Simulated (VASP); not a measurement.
# Ag (Fm-3m) in VASP: single point with r2SCAN

Aim: the single point of Ag with r2SCAN.

All numbers are computed with VASP 6.6.1; they aren't measurements. Logs are shortened: lines on timing, memory, paths and dates and some standing lists are left out, and cuts for length are marked.

## 1. The cell of the first run

It takes space group Fm-3m (No. 225, cubic). Conventional cell: a = 4.104 Å, b = 4.104 Å, c = 4.104 Å, α = 90.00°, β = 90.00°, γ = 90.00°. Ag (site symmetry m-3m) has 12 Ag at 2.90 Å within 3.8 Å.

## 2. Single point, r2SCAN

POSCAR reads:

```
Ag
1.0
    0.0000000000      2.0520560473      2.0520560473
    2.0520560473      0.0000000000      2.0520560473
    2.0520560473      2.0520560473      0.0000000000
Ag
1
Direct
    0.0000000000      0.0000000000      0.0000000000
```

INCAR.step1 reads:

```
SYSTEM = Ag
PREC     = Accurate       ! precision mode
ENCUT    = 550            ! plane-wave cutoff, eV
ISMEAR   = -1             ! smearing method
SIGMA    = 0.1            ! smearing width, eV
LREAL    = .FALSE.        ! projectors in reciprocal space
LASPH    = .TRUE.         ! aspherical terms in the spheres
NELM     = 120            ! most SCF steps
NBANDS   = 12             ! bands
GGA      = PE             ! functional
ALGO     = Normal         ! electronic algorithm
EDIFF    = 1E-5           ! SCF threshold, eV
LWAVE    = .TRUE.         ! write WAVECAR
LCHARG   = .FALSE.        ! write CHGCAR
GGA_COMPAT= .FALSE.
```

INCAR.step2 reads:

```
SYSTEM = Ag
PREC     = Accurate       ! precision mode
ENCUT    = 550            ! plane-wave cutoff, eV
EDIFF    = 1E-6           ! SCF threshold, eV
ISMEAR   = -1             ! smearing method
SIGMA    = 0.1            ! smearing width, eV
LREAL    = .FALSE.        ! projectors in reciprocal space
LASPH    = .TRUE.         ! aspherical terms in the spheres
NELM     = 120            ! most SCF steps
ALGO     = Normal         ! electronic algorithm
ISIF     = 2              ! what is computed and relaxed
LWAVE    = .FALSE.        ! write WAVECAR
LCHARG   = .FALSE.        ! write CHGCAR
METAGGA  = R2SCAN         ! meta-GGA
LMIXTAU  = .TRUE.       
NBANDS   = 12             ! bands
ISTART   = 1            
GGA_COMPAT= .FALSE.
```

KPOINTS reads:

```
regular mesh
0
G
  13 13 13
  0 0 0
```

Potentials or basis: VASP PAW PBE potentials, release 64 (Ag).

Command:

```bash
cat potpaw_PBE.64/Ag/POTCAR > POTCAR
cp INCAR.step1 INCAR
mpirun -np 1 vasp_std > vasp.out
cp INCAR.step2 INCAR
mpirun -np 1 vasp_std > vasp.out
```

OUTCAR:

```text
SYSTEM = Ag
   PREC = Accurate
   ENCUT = 550
   EDIFF = 1E-6
   ISMEAR = -1
   LREAL = .FALSE.
   LASPH = .TRUE.
   NELM = 120
   ISIF = 2
   METAGGA = R2SCAN
   ISTART = 1

 ion  position               nearest neighbor table
   1  0.000  0.000  0.000-

  LATTYP: Found a face centered cubic cell.
 ALAT       =     4.1041120946

  Lattice vectors:

 A1 = (   0.0000000000,   2.0520560473,   2.0520560473)
 A2 = (   2.0520560473,   0.0000000000,   2.0520560473)
 A3 = (   2.0520560473,   2.0520560473,   0.0000000000)

Analysis of symmetry for initial positions (statically):
=====================================================================
 Subroutine PRICEL returns:
 Original cell was already a primitive cell.

 Routine SETGRP: Setting up the symmetry group for a
 face centered cubic supercell.

 Subroutine GETGRP returns: Found 48 space group operations
 (whereof 48 operations were pure point group operations)
 out of a pool of 48 trial point group operations.

The static configuration has the point symmetry O_h .

Analysis of symmetry for dynamics (positions and initial velocities):
=====================================================================
 Subroutine PRICEL returns:
 Original cell was already a primitive cell.

 Routine SETGRP: Setting up the symmetry group for a
 face centered cubic supercell.

 Subroutine GETGRP returns: Found 48 space group operations
 (whereof 48 operations were pure point group operations)
 out of a pool of 48 trial point group operations.

The dynamic configuration has the point symmetry O_h .

 Subroutine INISYM returns: Found 48 space group operations
 (whereof 48 operations are pure point group operations),
 and found     1 'primitive' translations

----------------------------------------------------------------------------------------

                                     Primitive cell

  volume of cell :      17.2821

  direct lattice vectors                    reciprocal lattice vectors
     0.000000000  2.052056047  2.052056047    -0.243658062  0.243658062  0.243658062
     2.052056047  0.000000000  2.052056047     0.243658062 -0.243658062  0.243658062
     2.052056047  2.052056047  0.000000000     0.243658062  0.243658062 -0.243658062

  length of vectors
     2.902045493  2.902045493  2.902045493     0.422028143  0.422028143  0.422028143

  position of ions in fractional coordinates (direct lattice)
     0.000000000  0.000000000  0.000000000

  ion indices of the primitive-cell ions
   primitive index   ion index
                 1           1

----------------------------------------------------------------------------------------

 KPOINTS: regular mesh

Automatic generation of k-mesh.
 Grid dimensions read from file:
 generate k-points for:   13   13   13

 Generating k-lattice:

  Cartesian coordinates                     Fractional coordinates (reciprocal lattice)
    -0.018742928  0.018742928  0.018742928     0.076923077  0.000000000  0.000000000
     0.018742928 -0.018742928  0.018742928     0.000000000  0.076923077  0.000000000
     0.018742928  0.018742928 -0.018742928     0.000000000  0.000000000  0.076923077

  Length of vectors
     0.032463703  0.032463703  0.032463703

  Shift w.r.t. Gamma in fractional coordinates (k-lattice)
     0.000000000  0.000000000  0.000000000

 Subroutine IBZKPT returns following result:
 ===========================================

 Found     84 irreducible k-points:

 Following reciprocal coordinates:
            Coordinates               Weight
  0.000000  0.000000  0.000000      1.000000
  0.076923  0.000000  0.000000      8.000000
  0.153846  0.000000  0.000000      8.000000
  0.230769  0.000000  0.000000      8.000000
  0.307692  0.000000  0.000000      8.000000
  0.384615  0.000000  0.000000      8.000000
[... 16 lines left out ...]
  0.384615  0.153846  0.000000     24.000000
  0.461538  0.153846  0.000000     24.000000
 [... further k-points ...]
   k-points           NKPTS =     84   k-points in BZ     NKDIM =     84   number of bands    NBANDS=     12
   number of dos      NEDOS =    301   number of ions     NIONS =      1
   total plane-waves  NPLWV =  13824
   dimension x,y,z NGX =    24 NGY =   24 NGZ =   24
   dimension x,y,z NGXF=    48 NGYF=   48 NGZF=   48
   ions per type =               1
   NGX,Y,Z   is equivalent  to a cutoff of  13.75, 13.75, 13.75 a.u.
   NGXF,Y,Z  is equivalent  to a cutoff of  27.50, 27.50, 27.50 a.u.
 SYSTEM =  Ag
   PREC   = accura    normal or accurate (medium, high low for compatibility)
   ISTART =      1    job   : 0-new  1-cont  2-samecut
   ICHARG =      0    charge: 1-file 2-atom 10-const
   ISPIN  =      1    spin polarized calculation?
   LNONCOLLINEAR =      F non collinear calculations
   LSORBIT =      F    spin-orbit coupling
   LASPH  =      T    aspherical Exc in radial PAW
   ENCUT  =  550.0 eV  40.42 Ry    6.36 a.u.   5.55  5.55  5.55*2*pi/ulx,y,z
   NELM   =    120;   NELMIN=  2; NELMDL=  0     # of ELM steps
   EDIFF  = 0.1E-05   stopping-criterion for ELM
   LREAL  =      F    real-space projection
   EDIFFG = 0.1E-04   stopping-criterion for IOM
   NSW    =      0    number of steps for IOM
   IBRION =     -1    ionic relax: 0-MD 1-quasi-New 2-CG
   NFREE  =      0    steps in history (QN), initial steepest desc. (CG)
   ISIF   =      2    stress and relaxation
   ISYM   =      2    0-nonsym 1-usesym 2-fastsym
   POTIM  = 0.5000    time-step for ionic-motion
   TEBEG  =    0.0;   TEEND  =   0.0 temperature during run
   PSTRESS=    0.0 pullay stress
   NELECT =      11.0000    total number of electrons
   NUPDOWN=      -1.0000    fix difference up-down
   EMIN   =  10.00;   EMAX   =-10.00  energy-range for DOS
   EFERMI =   0.00;   METHOD = LEGACY
   ISMEAR =    -1;   SIGMA  =   0.10  broadening in eV -4-tet -1-fermi 0-gaus
   EFERMI_NEDOS =   21; number of points for ismear=-14 and -15
   IALGO  =     38    algorithm
   IMIX   =      4    mixing-type and parameters
     AMIX     =   0.40;   BMIX     =  1.00
     AMIX_MAG =   1.60;   BMIX_MAG =  1.00
  volume/ion in A,a.u.               =      17.28       116.63
  Fermi-wavevector in a.u.,A,eV,Ry     =   1.408229  2.661166 26.981821  1.983108
  Thomas-Fermi vector in A             =   2.530408
   LORBIT       =      0    0 simple, 1 ext, 2 COOP (PROOUT), +10 PAW based schemes
   METAGGA = R2SCAN    functional components
   LHFCALC =     F    Hartree Fock is set to
   AEXX    =    0.0000 exact exchange contribution
   IVDW    =     0    specifies the selected vdW correction
   LEPSILON=     F    determine dielectric tensor
   LRPA    =     F    only Hartree local field effects (RPA)
 non-spin polarized calculation
  energy-cutoff  :      550.00
  volume of cell :       17.28
 maximum number of plane-waves:       532
 NGX is ok and might be reduce to    24

 number of electron      10.9999999 magnetization

 Free energy of the ion-electron system (eV)
  ---------------------------------------------------
  ext. energy  EPLUGINS =         0.00000000
  ---------------------------------------------------
  free energy    TOTEN  =       -21.36021616 eV

  energy without entropy =      -21.35002486  energy(sigma->0) =      -21.35512051

 E-fermi :   8.4120     XC(G=0): -12.8759

 val. band max:        8.3825256518   @ k =  -0.4615   0.0769   0.0000
 cond. band min:       8.4438781122   @ k =  -0.3077   0.2308   0.0000
 fundamental gap:      0.0613524604
 Fermi energy:         8.4120114553

 k-point     1 :       0.0000    0.0000    0.0000
  band No.  band energies     occupation
      1       0.3884      2.00000
      2       3.1523      2.00000
      3       3.1523      2.00000
      4       3.1523      2.00000
      5       4.1715      2.00000
      6       4.1715      2.00000
      7      24.8628      0.00000
      8      28.5102      0.00000
      9      28.5102      0.00000
     10      28.5102      0.00000
     11      33.4413      0.00000
     12      34.3977      0.00000

 k-point     2 :       0.0769    0.0000    0.0000
  band No.  band energies     occupation
      1       0.5763      2.00000
      2       3.1123      2.00000
      3       3.2026      2.00000
      4       3.2026      2.00000
      5       4.1534      2.00000
      6       4.1534      2.00000
      7      24.8465      0.00000
      8      27.0402      0.00000
      9      28.5679      0.00000
     10      28.5680      0.00000
     11      33.2063      0.00000
     12      34.2081      0.00000

 k-point     3 :       0.1538    0.0000    0.0000
  band No.  band energies     occupation
      1       1.0874      2.00000
      2       3.0611      2.00000
      3       3.3115      2.00000
      4       3.3115      2.00000
      5       4.1406      2.00000
      6       4.1406      2.00000
      7      23.4138      0.00000
      8      25.8134      0.00000
      9      28.6589      0.00000
     10      28.6589      0.00000
     11      32.0437      0.00000
     12      33.4862      0.00000
[... 286 lines left out ...]
 k-point    23 :       0.3846    0.1538    0.0000
  band No.  band energies     occupation
      1       2.0551      2.00000
      2       3.0527      2.00000
      3       3.4056      2.00000
      4       3.6118      2.00000
      5       4.8617      2.00000
      6       6.1601      2.00000
      7      16.8549      0.00000
      8      23.9830      0.00000
      9      24.1136      0.00000
     10      25.9042      0.00000
     11      32.9882      0.00000
     12      34.0845      0.00000

 k-point    24 :       0.4615    0.1538    0.0000
  band No.  band energies     occupation
      1       1.9715      2.00000
      2       2.9606      2.00000
      3       3.5173      2.00000
      4       3.7986      2.00000
      5       4.9922      2.00000
      6       7.8749      1.99075
      7      14.0703      0.00000
      8      22.9795      0.00000
      9      24.1817      0.00000
     10      25.3428      0.00000
     11      33.8640      0.00000
     12      33.8950      0.00000

 [... further k-points ...]

------------------------ aborting loop because EDIFF is reached ----------------------------------------

  FORCE on cell =-STRESS in cart. coord.  units (eV):
  Direction    XX          YY          ZZ          XY          YZ          ZX
  --------------------------------------------------------------------------------------
  -------------------------------------------------------------------------------------
  Total        0.0063146      0.0063146      0.0063146     -0.0000000      0.0000000      0.0000000
  in kB        0.5854051      0.5854051      0.5854051     -0.0000000      0.0000000      0.0000000
  external PRESSURE =       0.5854051 kB  Pullay stress =       0.0000000 kB

 VOLUME and BASIS-vectors are now :
 -----------------------------------------------------------------------------
  energy-cutoff  :      550.00
  volume of cell :       17.28
      direct lattice vectors                 reciprocal lattice vectors
     0.000000000  2.052056047  2.052056047    -0.243658062  0.243658062  0.243658062
     2.052056047  0.000000000  2.052056047     0.243658062 -0.243658062  0.243658062
     2.052056047  2.052056047  0.000000000     0.243658062  0.243658062 -0.243658062

 POSITION                                       TOTAL-FORCE (eV/Angst)
 -----------------------------------------------------------------------------------
      0.00000      0.00000      0.00000        -0.000000      0.000000      0.000000
 -----------------------------------------------------------------------------------
    total drift:                               -0.000000      0.000000     -0.000000

  FREE ENERGIE OF THE ION-ELECTRON SYSTEM (eV)
  ---------------------------------------------------
  free  energy   TOTEN  =       -21.3602161637 eV

  energy  without entropy=      -21.3500248554  energy(sigma->0) =      -21.35512051
```

Wall time 41 s (1 thread of Intel Xeon 8481C, shared host); peak memory 0.15 GiB.

What came out:

| Item | Value |
| --- | --- |
| Free energy | -21.3602 eV |
| Pressure | 0.1 GPa |
| Band gap on the k mesh | zero (an odd number of electrons rules out a gap without spin polarisation) |

Caveat: the PAW data sets were made with another functional, which shifts forces and pressure a little.

The gap in the log of VASP goes by the Fermi energy; the results here count the filled bands.